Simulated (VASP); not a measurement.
A run of VASP 6.6.1:

File INCAR:

```
SYSTEM = Br
PREC = Accurate
ENCUT = 500
EDIFF = 1E-6
ISMEAR = -1
SIGMA = 0.1
LREAL = .FALSE.
LASPH = .TRUE.
NELM = 120
ALGO = Normal
ISIF = 2
LWAVE = .FALSE.
LCHARG = .TRUE.
GGA = PS
LELF = .TRUE.
LVHAR = .TRUE.
NBANDS = 14
GGA_COMPAT = .FALSE.
```

The input KPOINTS:

```
regular mesh
0
G
  14 14 8
  0 0 0
```

POSCAR

```
Br
1.0
    2.6107843330      0.0000000000      0.0000000000
   -1.3053921665      2.2610055562      0.0000000000
    0.0000000000      0.0000000000      4.5697120897
Br
2
Direct
    0.3333333333      0.6666666667      0.2500000000
    0.6666666667      0.3333333333      0.7500000000
```

Potentials or basis: VASP PAW PBE potentials, release 64 (Br).

Launch:

```console
$ cat potpaw_PBE.64/Br/POTCAR > POTCAR
$ mpirun -np 1 vasp_std > vasp.out
```

Hardware: 1 thread of Intel Xeon 8481C, on a shared host.

Problem. How long does it take, and how much memory?

Solution. Run time: 21 s on 1 thread of Intel Xeon 8481C (shared host), peak memory 0.16 GiB. Counts: scf iterations 10, k points 120.
